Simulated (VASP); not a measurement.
Input of a VASP 6.6.1 run:

Contents of INCAR:

```
SYSTEM = Ca
PREC = Accurate ; ENCUT = 530
EDIFF = 1E-6 ; ISMEAR = 0
SIGMA = 0.1 ; LREAL = .FALSE.
LASPH = .TRUE. ; NELM = 300
ALGO = All ; ISIF = 2
LWAVE = .FALSE. ; LCHARG = .TRUE.
GGA = PE ; LVHAR = .TRUE.
NBANDS = 28 ; GGA_COMPAT = .FALSE.
ISEARCH = 1 ; KPAR = 4
```

File KPOINTS:

```
Automatic mesh
0
G
  12 12 4
  0 0 0
```

POSCAR

```
Ca
1.0
    4.1506438801      0.0000000000      0.0000000000
   -2.0753219400      3.5945630422      0.0000000000
    0.0000000000      0.0000000000     13.1112374613
Ca
4
Direct
    0.0000000000      0.0000000000      0.0164834171
    0.3333333300      0.6666666700      0.2500000000
    0.0000000000      0.0000000000      0.4835165829
    0.6666666700      0.3333333300      0.7500000000
```

Potentials or basis: VASP PAW PBE potentials, release 64 (Ca_sv).

Launch:

```sh
$ cat potpaw_PBE.64/Ca_sv/POTCAR > POTCAR
$ mpirun -np 4 vasp_std > vasp.out
```

Problem. What does it give for the band gap on the k mesh?

Solution. Zero (bands 20 and 21 overlap by 0.36 eV).

Problem. What does it give for the pressure?

Solution. -1.8 GPa.

Problem. Predict the largest force.

Solution. 0.300 eV/Å.

Forces in eV/Å, atoms in the order of the input:
```
Ca   0.000  0.000 -0.300
Ca   0.000  0.000  0.000
Ca   0.000  0.000  0.300
Ca   0.000  0.000  0.000
```

Caveat: the cell differs from its parent crystal (strained and its atoms moved).

Timing: the PBE single point behind this (4 atoms in its input) took 2 min of wall time on 4 MPI ranks of Intel Xeon Platinum 8375C (Ice Lake). The host was shared with other jobs.
